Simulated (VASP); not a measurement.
Set up this calculation in VASP 6.6.1, as the native input.

```yaml
Task: single point
Functional: PBE
Potentials_or_basis: VASP PAW PBE potentials, release 64 (Al, Ag)
Cutoff: 400 eV
k_mesh: 6 × 6 × 1
Occupations: methfessel-paxton, width 0.1 eV
Spin: no spin polarisation
Dipole_correction: yes
Further_INCAR_settings: ALGO = Normal; EDIFF = 1e-06; NBANDS = 40; NELMDL = -8
```

The structure of Al14Ag lies in POSCAR:

```
Al14Ag
1.0
    4.2859434061      2.4744905793      0.0000000000
   -4.2859434061      2.4744905793      0.0000000000
    0.0000000000      0.0000000000     21.3318960504
Al Ag
14 1
Direct
    0.0000000000      0.0000000000      0.2768549248
    0.3333333333      0.6666666667      0.2769062332
    0.6666666667      0.3333333333      0.2769062332
    0.3333566759      1.0000000000      0.3882067683
    0.6666433241      0.6666433241      0.3882067683
    0.0000000000      0.3333566759      0.3882067683
    0.6678860151      1.0000000000      0.4995946838
    0.0000000000      0.6678860151      0.4995946838
    0.3321139849      0.3321139849      0.4995946838
    0.3333333333      0.6666666667      0.6119537985
    0.6666666667      0.3333333333      0.6119537985
    0.3303357182      1.0000000000      0.7238405963
    0.6696642818      0.6696642818      0.7238405963
    0.0000000000      0.3303357182      0.7238405963
    0.0000000000      0.0000000000      0.6104847300
```

The input as run:

INCAR

```
ALGO = Normal
DIPOL = 0.5 0.5 0.500
EDIFF = 1E-6
ENCUT = 400
GGA = PE
GGA_COMPAT = F
IDIPOL = 3
ISIF = 2
ISMEAR = 1
LASPH = T
LCHARG = F
LDIPOL = T
LREAL = F
LWAVE = F
NBANDS = 40
NELM = 120
NELMDL = -8
PREC = Accurate
SIGMA = 0.1
```

KPOINTS

```
k-points
0
Gamma
  6 6 1
```

Potentials or basis: VASP PAW PBE potentials, release 64 (Al, Ag).

Launch:

```sh
$ cat potpaw_PBE.64/Al/POTCAR potpaw_PBE.64/Ag/POTCAR > POTCAR
$ mpirun -np 1 vasp_std > vasp.out
```

It gave:

The largest force is 0.048 eV/Å and the band gap on the k mesh is zero (an odd number of electrons rules out a gap without spin polarisation).

Wall time 3.9 min on 1 thread of Intel Xeon 8481C, on a shared host, peak memory 0.39 GiB.
